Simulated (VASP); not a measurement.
# BAs in VASP: notebook

Runs on BAs. Level: PBE+D3(BJ). Tasks: single point.

Everything below comes from runs of VASP 6.6.1. Logs are shortened: lines on timing, memory, paths and dates and some standing lists are left out, and cuts for length are marked.

### Step 1. The cell of the first run

The cell holds a slab with vacuum, 4 atoms: a = 3.375 Å, b = 3.375 Å, c = 17.500 Å, α = 90.00°, β = 90.00°, γ = 120.00°.

### Step 2. Single point, PBE+D3(BJ)

Input file INCAR:

```
PREC     = Accurate       # precision mode
ENCUT    = 420            # plane-wave cutoff, eV
EDIFF    = 1E-6           # SCF threshold, eV
ISMEAR   = 0              # smearing method
SIGMA    = 0.05           # smearing width, eV
LREAL    = False          # projectors in reciprocal space
LASPH    = True           # aspherical terms in the spheres
NELM     = 120            # most SCF steps
ALGO     = Normal         # electronic algorithm
ISIF     = 2              # what is computed and relaxed
LWAVE    = False          # write WAVECAR
LCHARG   = True           # write CHGCAR
LDIPOL   = True         
IDIPOL   = 3            
DIPOL    = 0.5 0.5 0.342
GGA      = PE             # functional
IVDW     = 12             # dispersion correction
LELF     = True           # ELF
LVHAR    = True         
LVACPOTAV= True         
NBANDS   = 16             # bands
GGA_COMPAT= False        
NELMDL   = -8
```

Input file KPOINTS:

```
regular mesh
0
Gamma
  9 9 1
```

Input file POSCAR:

```
BAs
1.0
    3.3752581598      0.0000000000      0.0000000000
   -1.6876290799      2.9230593107      0.0000000000
    0.0000000000      0.0000000000     17.5000000000
B As
2 2
Direct
    0.3333333333      0.6666666667      0.2571428571
    1.0000000000      0.0000000000      0.4274285714
    0.6666666667      0.3333333333      0.2571428571
    1.3333333333     -0.3333333333      0.4274285714
```

Potentials or basis: VASP PAW PBE potentials, release 64 (B, As).

Launch:

```
cat potpaw_PBE.64/B/POTCAR potpaw_PBE.64/As/POTCAR > POTCAR
mpirun -np 1 vasp_std > vasp.out
```

OUTCAR:

```text
PREC = Accurate
   ENCUT = 420
   EDIFF = 1E-6
   ISMEAR = 0
   LREAL = False
   LASPH = True
   NELM = 120
   ISIF = 2
   GGA = PE
   IVDW = 12
   NELMDL = -8
 IVDW          = 12

 ion  position               nearest neighbor table
   1  0.333  0.667  0.257-   3 1.95   3 1.95   3 1.95
   2  0.000  0.000  0.427-   4 1.95   4 1.95   4 1.95
   3  0.667  0.333  0.257-   1 1.95   1 1.95   1 1.95
   4  0.333  0.667  0.427-   2 1.95   2 1.95   2 1.95

  LATTYP: Found a hexagonal cell.
 ALAT       =     3.3752581598
 C/A-ratio  =     5.1847885914

  Lattice vectors:

 A1 = (   3.3752581598,   0.0000000000,   0.0000000000)
 A2 = (  -1.6876290799,   2.9230593107,   0.0000000000)
 A3 = (   0.0000000000,   0.0000000000,  17.5000000000)

Analysis of symmetry for initial positions (statically):
=====================================================================
 Subroutine PRICEL returns:
 Original cell was already a primitive cell.

 Routine SETGRP: Setting up the symmetry group for a
 hexagonal supercell.

 Subroutine GETGRP returns: Found  6 space group operations
 (whereof  6 operations were pure point group operations)
 out of a pool of 24 trial point group operations.

The static configuration has the point symmetry C_3v.

Analysis of symmetry for dynamics (positions and initial velocities):
=====================================================================
 Subroutine PRICEL returns:
 Original cell was already a primitive cell.

 Routine SETGRP: Setting up the symmetry group for a
 hexagonal supercell.

 Subroutine GETGRP returns: Found  6 space group operations
 (whereof  6 operations were pure point group operations)
 out of a pool of 24 trial point group operations.

The dynamic configuration has the point symmetry C_3v.

 Subroutine INISYM returns: Found  6 space group operations
 (whereof  6 operations are pure point group operations),
 and found     1 'primitive' translations

----------------------------------------------------------------------------------------

                                     Primitive cell

  volume of cell :     172.6564

  direct lattice vectors                    reciprocal lattice vectors
     3.375258160  0.000000000  0.000000000     0.296273634  0.171053662  0.000000000
    -1.687629080  2.923059311  0.000000000     0.000000000  0.342107324  0.000000000
     0.000000000  0.000000000 17.500000000     0.000000000  0.000000000  0.057142857

  length of vectors
     3.375258160  3.375258160 17.500000000     0.342107324  0.342107324  0.057142857

  position of ions in fractional coordinates (direct lattice)
     0.333333333  0.666666667  0.257142857
     0.000000000  0.000000000  0.427428571
     0.666666667  0.333333333  0.257142857
     0.333333333  0.666666667  0.427428571

  ion indices of the primitive-cell ions
   primitive index   ion index
                 1           1
                 2           2
                 3           3
                 4           4

----------------------------------------------------------------------------------------

 KPOINTS: regular mesh

Automatic generation of k-mesh.
 Grid dimensions read from file:
 generate k-points for:    9    9    1

 Generating k-lattice:

  Cartesian coordinates                     Fractional coordinates (reciprocal lattice)
     0.032919293  0.019005962  0.000000000     0.111111111  0.000000000  0.000000000
     0.000000000  0.038011925  0.000000000     0.000000000  0.111111111  0.000000000
     0.000000000  0.000000000  0.057142857     0.000000000  0.000000000  1.000000000

  Length of vectors
     0.038011925  0.038011925  0.057142857

  Shift w.r.t. Gamma in fractional coordinates (k-lattice)
     0.000000000  0.000000000  0.000000000

 Subroutine IBZKPT returns following result:
 ===========================================

 Found     12 irreducible k-points:

 Following reciprocal coordinates:
            Coordinates               Weight
  0.000000  0.000000  0.000000      1.000000
  0.111111  0.000000  0.000000      6.000000
  0.222222  0.000000  0.000000      6.000000
  0.333333 -0.000000  0.000000      6.000000
  0.444444  0.000000  0.000000      6.000000
  0.111111  0.111111  0.000000      6.000000
  0.222222  0.111111  0.000000     12.000000
  0.333333  0.111111  0.000000     12.000000
  0.444444  0.111111  0.000000      6.000000
  0.222222  0.222222  0.000000      6.000000
  0.333333  0.222222  0.000000     12.000000
  0.333333  0.333333  0.000000      2.000000
   k-points           NKPTS =     12   k-points in BZ     NKDIM =     12   number of bands    NBANDS=     16
   number of dos      NEDOS =    301   number of ions     NIONS =      4
   total plane-waves  NPLWV =  69120
   dimension x,y,z NGX =    24 NGY =   24 NGZ =  120
   dimension x,y,z NGXF=    48 NGYF=   48 NGZF=  240
   ions per type =               2   2
   NGX,Y,Z   is equivalent  to a cutoff of  11.82, 11.82, 11.40 a.u.
   NGXF,Y,Z  is equivalent  to a cutoff of  23.64, 23.64, 22.80 a.u.
 SYSTEM =  unknown system
   PREC   = accura    normal or accurate (medium, high low for compatibility)
   ISTART =      0    job   : 0-new  1-cont  2-samecut
   ICHARG =      2    charge: 1-file 2-atom 10-const
   ISPIN  =      1    spin polarized calculation?
   LNONCOLLINEAR =      F non collinear calculations
   LSORBIT =      F    spin-orbit coupling
   LASPH  =      T    aspherical Exc in radial PAW
   ENCUT  =  420.0 eV  30.87 Ry    5.56 a.u.   5.64  5.64 29.24*2*pi/ulx,y,z
   NELM   =    120;   NELMIN=  2; NELMDL= -8     # of ELM steps
   EDIFF  = 0.1E-05   stopping-criterion for ELM
   LREAL  =      F    real-space projection
   EDIFFG = 0.1E-04   stopping-criterion for IOM
   NSW    =      0    number of steps for IOM
   IBRION =     -1    ionic relax: 0-MD 1-quasi-New 2-CG
   NFREE  =      0    steps in history (QN), initial steepest desc. (CG)
   ISIF   =      2    stress and relaxation
   ISYM   =      2    0-nonsym 1-usesym 2-fastsym
   POTIM  = 0.5000    time-step for ionic-motion
   TEBEG  =    0.0;   TEEND  =   0.0 temperature during run
   PSTRESS=    0.0 pullay stress
   NELECT =      16.0000    total number of electrons
   NUPDOWN=      -1.0000    fix difference up-down
   EMIN   =  10.00;   EMAX   =-10.00  energy-range for DOS
   EFERMI =   0.00;   METHOD = LEGACY
   ISMEAR =     0;   SIGMA  =   0.05  broadening in eV -4-tet -1-fermi 0-gaus
   EFERMI_NEDOS =   21; number of points for ismear=-14 and -15
   IALGO  =     38    algorithm
   IMIX   =      4    mixing-type and parameters
     AMIX     =   0.40;   BMIX     =  1.00
     AMIX_MAG =   1.60;   BMIX_MAG =  1.00
  volume/ion in A,a.u.               =      43.16       291.29
  Fermi-wavevector in a.u.,A,eV,Ry     =   0.740833  1.399972  7.467343  0.548834
  Thomas-Fermi vector in A             =   1.835330
   LORBIT       =      0    0 simple, 1 ext, 2 COOP (PROOUT), +10 PAW based schemes
   GGA     = PE    functional components
   LHFCALC =     F    Hartree Fock is set to
   AEXX    =    0.0000 exact exchange contribution
   IVDW    =    12    specifies the selected vdW correction
   LEPSILON=     F    determine dielectric tensor
   LRPA    =     F    only Hartree local field effects (RPA)
 non-spin polarized calculation
 Gauss-broadening in eV      SIGMA  =   0.05
  energy-cutoff  :      420.00
  volume of cell :      172.66
 maximum number of plane-waves:      3407
 NGX is ok and might be reduce to    24
   NGX = 11   NGY = 11   NGZ = 59

 dipolmoment           0.000000      0.000000      0.016152 electrons x Angstroem

 number of electron      15.9999998 magnetization

 dipolmoment           0.000000      0.000000     -0.014107 electrons x Angstroem

 Free energy of the ion-electron system (eV)
  ---------------------------------------------------
  ext. energy  EPLUGINS =         0.00000000
  ---------------------------------------------------
  free energy    TOTEN  =       -20.95873020 eV

  energy without entropy =      -20.95873020  energy(sigma->0) =      -20.95873020

 E-fermi :  -1.4783     XC(G=0):  -4.2283

 val. band max:       -1.6918380879   @ k =   0.3333   0.3333   0.0000
 cond. band min:      -1.1165398657   @ k =   0.3333   0.3333   0.0000
 fundamental gap:      0.5752982222
 Fermi energy:        -1.4782572150

 k-point     1 :       0.0000    0.0000    0.0000
  band No.  band energies     occupation
      1     -15.9940      2.00000
      2     -15.1539      2.00000
      3      -6.8563      2.00000
      4      -4.0204      2.00000
      5      -3.3380      2.00000
      6      -3.3380      2.00000
[... 8 lines left out ...]
     15       3.3268      0.00000
     16       3.3268      0.00000

 k-point     2 :       0.1111    0.0000    0.0000
  band No.  band energies     occupation
      1     -15.8179      2.00000
      2     -14.9856      2.00000
      3      -6.6609      2.00000
      4      -4.4646      2.00000
      5      -4.0800      2.00000
      6      -3.8140      2.00000
[... 8 lines left out ...]
     15       3.8635      0.00000
     16       4.1327      0.00000

 k-point     3 :       0.2222    0.0000    0.0000
  band No.  band energies     occupation
      1     -15.2998      2.00000
      2     -14.4945      2.00000
      3      -6.5471      2.00000
      4      -6.2043      2.00000
      5      -5.8691      2.00000
      6      -4.4918      2.00000
[... 8 lines left out ...]
     15       4.7202      0.00000
     16       5.4421      0.00000
[... 134 lines left out ...]
 k-point    11 :       0.3333    0.2222    0.0000
  band No.  band energies     occupation
      1     -13.2036      2.00000
      2     -12.7300      2.00000
      3      -9.6591      2.00000
      4      -9.3724      2.00000
      5      -7.2926      2.00000
      6      -6.8840      2.00000
[... 8 lines left out ...]
     15       6.3640      0.00000
     16       6.5960      0.00000

 k-point    12 :       0.3333    0.3333    0.0000
  band No.  band energies     occupation
      1     -12.8133      2.00000
      2     -12.5132      2.00000
      3      -9.7345      2.00000
      4      -9.5323      2.00000
      5      -7.8352      2.00000
      6      -7.5869      2.00000
[... 8 lines left out ...]
     15       6.9906      0.00000
     16       7.3635      0.00000

------------------------ aborting loop because EDIFF is reached ----------------------------------------

 Edisp (eV)   -0.84674

 E8    (eV) :    -0.3529

  FORCE on cell =-STRESS in cart. coord.  units (eV):
  Direction    XX          YY          ZZ          XY          YZ          ZX
  --------------------------------------------------------------------------------------
  -------------------------------------------------------------------------------------
  Total       0.23297     0.23297     2.31702     0.00000     0.00000    -0.00000
  in kB       2.16186     2.16186    21.50099     0.00000     0.00000    -0.00000
  external pressure =        8.61 kB  Pullay stress =        0.00 kB

 VOLUME and BASIS-vectors are now :
 -----------------------------------------------------------------------------
  energy-cutoff  :      420.00
  volume of cell :      172.66
      direct lattice vectors                 reciprocal lattice vectors
     3.375258160  0.000000000  0.000000000     0.296273634  0.171053662  0.000000000
    -1.687629080  2.923059311  0.000000000     0.000000000  0.342107324  0.000000000
     0.000000000  0.000000000 17.500000000     0.000000000  0.000000000  0.057142857

 POSITION                                       TOTAL-FORCE (eV/Angst)
 -----------------------------------------------------------------------------------
     -0.00000      1.94871      4.50000         0.000000      0.000000     -0.070160
      0.00000      0.00000      7.48000         0.000000     -0.000000      0.472205
      1.68763      0.97435      4.50000        -0.000000      0.000000     -0.714311
     -0.00000      1.94871      7.48000        -0.000000      0.000000      0.312266
 -----------------------------------------------------------------------------------
    total drift:                                0.000001     -0.000001      0.000174

  FREE ENERGIE OF THE ION-ELECTRON SYSTEM (eV)
  ---------------------------------------------------
  free  energy   TOTEN  =       -21.8054740982 eV

  energy  without entropy=      -21.8054740982  energy(sigma->0) =      -21.80547410

 vacuum level on the upper side and lower side of the slab         3.294         3.553
```

Wall time 93 s (1 thread of Intel Xeon 8259CL, shared host); peak memory 0.25 GiB.

Results:

| Item | Value |
| --- | --- |
| Free energy | -21.8055 eV |
| Largest force | 0.714 eV/Å |
| Band gap on the k mesh | 0.58 eV, direct |
| Dispersion energy per atom | -0.212 eV |

Forces on the atoms (eV/Å):
```
B    0.000  0.000 -0.070
B    0.000  0.000  0.472
As   0.000  0.000 -0.714
As   0.000  0.000  0.312
```

Levels at points of the mesh, in eV from the valence-band top:
| k point | band 4 | band 5 | band 6 | band 7 | band 8 | band 9 | band 10 | band 11 | band 12 | band 13 |
| --- | --- | --- | --- | --- | --- | --- | --- | --- | --- | --- |
| (0.00, 0.00, 0.00) | -2.33 | -1.65 | -1.65 | -1.37 | -1.37 | 3.41 | 4.03 | 4.15 | 4.63 | 4.63 |

(Part 1 of 2 ends here.)
